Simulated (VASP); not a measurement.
Input of a VASP 6.6.1 run:

Contents of INCAR:

```
SYSTEM = MoS2
ALGO     = Normal         ! electronic algorithm
EDIFF    = 1E-8           ! SCF threshold, eV
ENCUT    = 520            ! plane-wave cutoff, eV
IBRION   = 8              ! ionic algorithm
ISIF     = 2              ! what is computed and relaxed
ISMEAR   = 0              ! smearing method
LASPH    = .TRUE.         ! aspherical terms in the spheres
LCHARG   = .FALSE.        ! write CHGCAR
LREAL    = .FALSE.        ! projectors in reciprocal space
LWAVE    = .FALSE.        ! write WAVECAR
NBANDS   = 20             ! bands
NELM     = 100            ! most SCF steps
NSW      = 1              ! ionic steps
PREC     = Accurate       ! precision mode
SIGMA    = 0.01           ! smearing width, eV
```

Contents of KPOINTS:

```
k-points
0
G
  12 12 1
  0 0 0
```

Contents of POSCAR:

```
MoS2
1.0
    3.1198696358      0.0000000000      0.0000000000
   -1.5599348179      2.7018863611      0.0000000000
    0.0000000000      0.0000000000     18.1200000000
S Mo
2 1
Direct
    0.3333333333      0.6666666667      0.4142974369
    0.3333333333      0.6666666667      0.5857025631
    0.6666666667      0.3333333333      0.5000000000
```

Potentials or basis: VASP PAW LDA potentials, release 64 (S, Mo_sv).

The run is started by

```console
$ cat potpaw_LDA.64/S/POTCAR potpaw_LDA.64/Mo_sv/POTCAR > POTCAR
$ mpirun -np 1 vasp_std > vasp.out
```

Q: What does it give for the highest phonon frequency at Γ, LO-TO splitting left out?

A: 478 cm⁻¹.

Phonon frequencies in cm⁻¹ (negative: imaginary):
```csv
q point,frequencies
"(0.000, 0.000, 0.000)",0 0 0 290 290 392 392 411 478
```

The LDA phonon run behind this took 18 min of wall time on one MPI rank of Intel Xeon 8259CL. The host was shared, so the time is rough.
